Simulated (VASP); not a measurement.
Here is a VASP 6.6.1 calculation.

File INCAR:

```
ALGO = Normal ; EDIFF = 1E-6
ENCUT = 520 ; GGA = PS
ISIF = 2 ; ISMEAR = -1
LASPH = True ; LCHARG = False
LREAL = False ; LWAVE = False
NBANDS = 32 ; NELM = 100
PREC = Accurate ; SIGMA = 0.03
```

The input KPOINTS:

```
k-points
0
Gamma
  13 13 8
```

The input POSCAR:

```
Lu
1.0
    3.5449978783      0.0000000000      0.0000000000
   -1.7724989392      3.0700582190      0.0000000000
    0.0000000000      0.0000000000      5.5666000000
Lu
2
Direct
    0.3333333333      0.6666666667      0.2500000000
    0.6666666667      0.3333333333      0.7500000000
```

Potentials or basis: VASP PAW PBE potentials, release 64 (Lu).

Run with:

```bash
$ cat potpaw_PBE.64/Lu/POTCAR > POTCAR
$ mpirun -np 1 vasp_std > vasp.out
```

(1) What does it give for the pressure?

(2) Estimate the band gap on the k mesh.

Answers

(1) -3.8 GPa.

(2) zero (bands 25 and 26 overlap by 1.74 eV).

Caveat: the cell differs from its parent crystal (equal xx and yy strain of +1 %); the cell stands under tension; the PAW data sets were made with another functional, which shifts forces and pressure a little; spin-orbit coupling is left out, which moves the levels of the heavy elements.

Cost: the PBEsol single point behind this (2 atoms in its input) took 83 s of wall time on one MPI rank of Intel Xeon 6975P-C (Granite Rapids). The host was shared with other jobs, which can slow a run.
